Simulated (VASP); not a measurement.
# In4Se5 (an interface model) in VASP: single point with PBEsol+D3(BJ)

Aim: the single point of In4Se5 (an interface model) with PBEsol+D3(BJ).

All numbers are computed with VASP 6.6.1; they aren't measurements. Logs are shortened: lines on timing, memory, paths and dates and some standing lists are left out, and cuts for length are marked.

## (1) The cell of the first run

The cell holds layers of an interface, 9 atoms: a = 3.977 Å, b = 3.977 Å, c = 30.310 Å, α = 90.00°, β = 90.00°, γ = 120.00°.

## (2) Single point, PBEsol+D3(BJ)

The input, INCAR:

```
SYSTEM = In4Se5
PREC = Accurate
ENCUT = 400
EDIFF = 1E-6
ISMEAR = 0
SIGMA = 0.04
LREAL = .False.
LASPH = .True.
NELM = 120
ALGO = Normal
ISIF = 2
LWAVE = .False.
LCHARG = .True.
LDIPOL = .True.
IDIPOL = 3
DIPOL = 0.5 0.5 0.505
GGA = PS
IVDW = 12
LELF = .True.
LVHAR = .True.
LVACPOTAV = .True.
NBANDS = 51
GGA_COMPAT = .False.
NELMDL = -8
```

The input, KPOINTS:

```
Automatic mesh
0
Gamma
  12 12 1
  0 0 0
```

The input, POSCAR:

```
In4Se5
1.0
    3.9772942136      0.0000000000      0.0000000000
   -1.9886471068      3.4444378273      0.0000000000
    0.0000000000      0.0000000000     30.3100000000
Se In
5 4
Direct
    0.6666666667      0.3333333333      0.2571208510
    0.6666666667      0.3333333333      0.4325413981
    0.0000000000      0.0000000000      0.5205714219
    0.3333333333      0.6666666667      0.6445569036
    0.0000000000      0.0000000000      0.7429516367
    0.3333333333      0.6666666667      0.2995008263
    0.3333333333      0.6666666667      0.3903148012
    0.3333333333      0.6666666667      0.5620963013
    0.6666666667      0.3333333333      0.6990096671
```

Potentials or basis: VASP PAW PBE potentials, release 64 (Se, In_d).

Command:

```sh
> cat potpaw_PBE.64/Se/POTCAR potpaw_PBE.64/In_d/POTCAR > POTCAR
> mpirun -np 1 vasp_std > vasp.out
```

OUTCAR:

```text
SYSTEM = In4Se5
   PREC = Accurate
   ENCUT = 400
   EDIFF = 1E-6
   ISMEAR = 0
   LREAL = .False.
   LASPH = .True.
   NELM = 120
   ISIF = 2
   GGA = PS
   IVDW = 12
   NELMDL = -8
 IVDW          = 12

 ion  position               nearest neighbor table
   1  0.667  0.333  0.257-   6 2.63   6 2.63   6 2.63
   2  0.667  0.333  0.433-   7 2.63   7 2.63   7 2.63
   3  0.000  0.000  0.521-   8 2.62   8 2.62   8 2.62
   4  0.333  0.667  0.645-   8 2.50   9 2.83   9 2.83   9 2.83
   5  0.000  0.000  0.743-   9 2.65   9 2.65   9 2.65
   6  0.333  0.667  0.300-   1 2.63   1 2.63   1 2.63   7 2.75
   7  0.333  0.667  0.390-   2 2.63   2 2.63   2 2.63   6 2.75
   8  0.333  0.667  0.562-   4 2.50   3 2.62   3 2.62   3 2.62
   9  0.667  0.333  0.699-   5 2.65   5 2.65   5 2.65   4 2.83   4 2.83   4 2.83

  LATTYP: Found a hexagonal cell.
 ALAT       =     3.9772942136
 C/A-ratio  =     7.6207588306

  Lattice vectors:

 A1 = (   3.9772942136,   0.0000000000,   0.0000000000)
 A2 = (  -1.9886471068,   3.4444378273,   0.0000000000)
 A3 = (   0.0000000000,   0.0000000000,  30.3100000000)

Analysis of symmetry for initial positions (statically):
=====================================================================
 Subroutine PRICEL returns:
 Original cell was already a primitive cell.

 Routine SETGRP: Setting up the symmetry group for a
 hexagonal supercell.

 Subroutine GETGRP returns: Found  6 space group operations
 (whereof  6 operations were pure point group operations)
 out of a pool of 24 trial point group operations.

The static configuration has the point symmetry C_3v.

Analysis of symmetry for dynamics (positions and initial velocities):
=====================================================================
 Subroutine PRICEL returns:
 Original cell was already a primitive cell.

 Routine SETGRP: Setting up the symmetry group for a
 hexagonal supercell.

 Subroutine GETGRP returns: Found  6 space group operations
 (whereof  6 operations were pure point group operations)
 out of a pool of 24 trial point group operations.

The dynamic configuration has the point symmetry C_3v.

 Subroutine INISYM returns: Found  6 space group operations
 (whereof  6 operations are pure point group operations),
 and found     1 'primitive' translations

----------------------------------------------------------------------------------------

                                     Primitive cell

  volume of cell :     415.2331

  direct lattice vectors                    reciprocal lattice vectors
     3.977294214  0.000000000  0.000000000     0.251427213  0.145161569  0.000000000
    -1.988647107  3.444437827  0.000000000     0.000000000  0.290323138  0.000000000
     0.000000000  0.000000000 30.310000000     0.000000000  0.000000000  0.032992412

  length of vectors
     3.977294214  3.977294214 30.310000000     0.290323138  0.290323138  0.032992412

  position of ions in fractional coordinates (direct lattice)
     0.666666667  0.333333333  0.257120851
     0.666666667  0.333333333  0.432541398
     0.000000000  0.000000000  0.520571422
     0.333333333  0.666666667  0.644556904
     0.000000000  0.000000000  0.742951637
     0.333333333  0.666666667  0.299500826
     0.333333333  0.666666667  0.390314801
     0.333333333  0.666666667  0.562096301
     0.666666667  0.333333333  0.699009667

  ion indices of the primitive-cell ions
   primitive index   ion index
                 1           1
                 2           2
                 3           3
                 4           4
                 5           5
                 6           6
                 7           7
                 8           8
                 9           9

----------------------------------------------------------------------------------------

 KPOINTS: Automatic mesh

Automatic generation of k-mesh.
 Grid dimensions read from file:
 generate k-points for:   12   12    1

 Generating k-lattice:

  Cartesian coordinates                     Fractional coordinates (reciprocal lattice)
     0.020952268  0.012096797  0.000000000     0.083333333  0.000000000  0.000000000
     0.000000000  0.024193595  0.000000000     0.000000000  0.083333333  0.000000000
     0.000000000  0.000000000  0.032992412     0.000000000  0.000000000  1.000000000

  Length of vectors
     0.024193595  0.024193595  0.032992412

  Shift w.r.t. Gamma in fractional coordinates (k-lattice)
     0.000000000  0.000000000  0.000000000

 Subroutine IBZKPT returns following result:
 ===========================================

 Found     19 irreducible k-points:

 Following reciprocal coordinates:
            Coordinates               Weight
  0.000000  0.000000  0.000000      1.000000
  0.083333  0.000000  0.000000      6.000000
  0.166667  0.000000  0.000000      6.000000
  0.250000  0.000000  0.000000      6.000000
  0.333333  0.000000  0.000000      6.000000
  0.416667  0.000000  0.000000      6.000000
[... 11 lines left out ...]
  0.333333  0.250000  0.000000     12.000000
  0.333333  0.333333  0.000000      2.000000
   k-points           NKPTS =     19   k-points in BZ     NKDIM =     19   number of bands    NBANDS=     51
   number of dos      NEDOS =    301   number of ions     NIONS =      9
   total plane-waves  NPLWV = 156800
   dimension x,y,z NGX =    28 NGY =   28 NGZ =  200
   dimension x,y,z NGXF=    56 NGYF=   56 NGZF=  400
   ions per type =               5   4
   NGX,Y,Z   is equivalent  to a cutoff of  11.70, 11.70, 10.97 a.u.
   NGXF,Y,Z  is equivalent  to a cutoff of  23.41, 23.41, 21.94 a.u.
 SYSTEM =  In4Se5
   PREC   = accura    normal or accurate (medium, high low for compatibility)
   ISTART =      0    job   : 0-new  1-cont  2-samecut
   ICHARG =      2    charge: 1-file 2-atom 10-const
   ISPIN  =      1    spin polarized calculation?
   LNONCOLLINEAR =      F non collinear calculations
   LSORBIT =      F    spin-orbit coupling
   LASPH  =      T    aspherical Exc in radial PAW
   ENCUT  =  400.0 eV  29.40 Ry    5.42 a.u.   6.49  6.49 49.43*2*pi/ulx,y,z
   NELM   =    120;   NELMIN=  2; NELMDL= -8     # of ELM steps
   EDIFF  = 0.1E-05   stopping-criterion for ELM
   LREAL  =      F    real-space projection
   EDIFFG = 0.1E-04   stopping-criterion for IOM
   NSW    =      0    number of steps for IOM
   IBRION =     -1    ionic relax: 0-MD 1-quasi-New 2-CG
   NFREE  =      0    steps in history (QN), initial steepest desc. (CG)
   ISIF   =      2    stress and relaxation
   ISYM   =      2    0-nonsym 1-usesym 2-fastsym
   POTIM  = 0.5000    time-step for ionic-motion
   TEBEG  =    0.0;   TEEND  =   0.0 temperature during run
   PSTRESS=    0.0 pullay stress
   NELECT =      82.0000    total number of electrons
   NUPDOWN=      -1.0000    fix difference up-down
   EMIN   =  10.00;   EMAX   =-10.00  energy-range for DOS
   EFERMI =   0.00;   METHOD = LEGACY
   ISMEAR =     0;   SIGMA  =   0.04  broadening in eV -4-tet -1-fermi 0-gaus
   EFERMI_NEDOS =   21; number of points for ismear=-14 and -15
   IALGO  =     38    algorithm
   IMIX   =      4    mixing-type and parameters
     AMIX     =   0.40;   BMIX     =  1.00
     AMIX_MAG =   1.60;   BMIX_MAG =  1.00
  volume/ion in A,a.u.               =      46.14       311.35
  Fermi-wavevector in a.u.,A,eV,Ry     =   0.953342  1.801555 12.365807  0.908861
  Thomas-Fermi vector in A             =   2.081988
   LORBIT       =      0    0 simple, 1 ext, 2 COOP (PROOUT), +10 PAW based schemes
   GGA     = PS    functional components
   LHFCALC =     F    Hartree Fock is set to
   AEXX    =    0.0000 exact exchange contribution
   IVDW    =    12    specifies the selected vdW correction
   LEPSILON=     F    determine dielectric tensor
   LRPA    =     F    only Hartree local field effects (RPA)
 non-spin polarized calculation
 Gauss-broadening in eV      SIGMA  =   0.04
  energy-cutoff  :      400.00
  volume of cell :      415.23
 maximum number of plane-waves:      7611
 NGX is ok and might be reduce to    28
   NGX = 13   NGY = 13   NGZ = 99

 dipolmoment           0.000000      0.000000     -0.000003 electrons x Angstroem

 number of electron      82.0000010 magnetization

 dipolmoment           0.000000      0.000000      0.094932 electrons x Angstroem

 Free energy of the ion-electron system (eV)
  ---------------------------------------------------
  ext. energy  EPLUGINS =         0.00000000
  ---------------------------------------------------
  free energy    TOTEN  =       -35.43288482 eV

  energy without entropy =      -35.43288482  energy(sigma->0) =      -35.43288482

 E-fermi :   0.3400     XC(G=0):  -5.8268

 val. band max:        0.1443772542   @ k =   0.1667   0.0000   0.0000
 cond. band min:       0.6492553080   @ k =   0.0000   0.0000   0.0000
 fundamental gap:      0.5048780538
 Fermi energy:         0.3399662300

 k-point     1 :       0.0000    0.0000    0.0000
  band No.  band energies     occupation
      1     -14.8214      2.00000
      2     -14.7195      2.00000
      3     -14.6096      2.00000
      4     -14.6096      2.00000
      5     -14.5387      2.00000
      6     -14.5387      2.00000
[... 43 lines left out ...]
     50       4.9356      0.00000
     51       4.9422      0.00000

 k-point     2 :       0.0833    0.0000    0.0000
  band No.  band energies     occupation
      1     -14.8215      2.00000
      2     -14.7230      2.00000
      3     -14.6426      2.00000
      4     -14.6085      2.00000
      5     -14.5703      2.00000
      6     -14.5510      2.00000
[... 43 lines left out ...]
     50       4.9143      0.00000
     51       4.9797      0.00000

 k-point     3 :       0.1667    0.0000    0.0000
  band No.  band energies     occupation
      1     -14.8279      2.00000
      2     -14.7484      2.00000
      3     -14.7073      2.00000
      4     -14.6383      2.00000
      5     -14.6174      2.00000
      6     -14.6065      2.00000
[... 43 lines left out ...]
     50       4.7024      0.00000
     51       5.2157      0.00000
[... 757 lines left out ...]
 k-point    18 :       0.3333    0.2500    0.0000
  band No.  band energies     occupation
      1     -14.9643      2.00000
      2     -14.9223      2.00000
      3     -14.8534      2.00000
      4     -14.7535      2.00000
      5     -14.6308      2.00000
      6     -14.6298      2.00000
[... 43 lines left out ...]
     50       5.3603      0.00000
     51       5.8658      0.00000

 k-point    19 :       0.3333    0.3333    0.0000
  band No.  band energies     occupation
      1     -14.9664      2.00000
      2     -14.9266      2.00000
      3     -14.8581      2.00000
      4     -14.7529      2.00000
      5     -14.6346      2.00000
      6     -14.6286      2.00000
[... 43 lines left out ...]
     50       5.7022      0.00000
     51       6.1725      0.00000

------------------------ aborting loop because EDIFF is reached ----------------------------------------

 Edisp (eV)   -2.41151

 E8    (eV) :    -1.6543

  FORCE on cell =-STRESS in cart. coord.  units (eV):
  Direction    XX          YY          ZZ          XY          YZ          ZX
  --------------------------------------------------------------------------------------
  -------------------------------------------------------------------------------------
  Total      -0.08974    -0.08974     0.05659     0.00000    -0.00000     0.00000
  in kB      -0.34625    -0.34625     0.21835     0.00000    -0.00000     0.00000
  external pressure =       -0.16 kB  Pullay stress =        0.00 kB

 VOLUME and BASIS-vectors are now :
 -----------------------------------------------------------------------------
  energy-cutoff  :      400.00
  volume of cell :      415.23
      direct lattice vectors                 reciprocal lattice vectors
     3.977294214  0.000000000  0.000000000     0.251427213  0.145161569  0.000000000
    -1.988647107  3.444437827  0.000000000     0.000000000  0.290323138  0.000000000
     0.000000000  0.000000000 30.310000000     0.000000000  0.000000000  0.032992412

 POSITION                                       TOTAL-FORCE (eV/Angst)
 -----------------------------------------------------------------------------------
      1.98865      1.14815      7.79333         0.000000     -0.000000     -0.020876
      1.98865      1.14815     13.11033         0.000000     -0.000000      0.018954
      0.00000      0.00000     15.77852         0.000000     -0.000000     -0.020126
     -0.00000      2.29629     19.53652         0.000000     -0.000000     -0.000032
      0.00000      0.00000     22.51886         0.000000     -0.000000      0.013229
     -0.00000      2.29629      9.07787        -0.000000      0.000000      0.020145
     -0.00000      2.29629     11.83044        -0.000000      0.000000     -0.021851
     -0.00000      2.29629     17.03714         0.000000      0.000000      0.007470
      1.98865      1.14815     21.18698        -0.000000     -0.000000      0.003086
 -----------------------------------------------------------------------------------
    total drift:                                0.000001     -0.000001      0.002371

  FREE ENERGIE OF THE ION-ELECTRON SYSTEM (eV)
  ---------------------------------------------------
  free  energy   TOTEN  =       -37.8443924868 eV

  energy  without entropy=      -37.8443924868  energy(sigma->0) =      -37.84439249

 vacuum level on the upper side and lower side of the slab         6.443         5.189
```

It took 16 min on 1 thread of Oxide Virtual Turin-like, shared host; peak memory 0.5 GiB.

What came out:

```
Free energy                : -37.8444 eV
Largest force              : 0.022 eV/Å
Band gap on the k mesh     : 0.50 eV (least direct gap 0.56 eV)
Dispersion energy per atom : -0.268 eV
```

Forces in eV/Å, atoms in the order of the input:
```
Se   0.000  0.000 -0.021
Se   0.000  0.000  0.019
Se   0.000  0.000 -0.020
Se   0.000  0.000  0.000
Se   0.000  0.000  0.013
In   0.000  0.000  0.020
In   0.000  0.000 -0.022
In   0.000  0.000  0.007
In   0.000  0.000  0.003
```

Caveat: the PAW data sets were made with another functional, which shifts forces and pressure a little; spin-orbit coupling is left out, which moves the levels of the heavy elements.
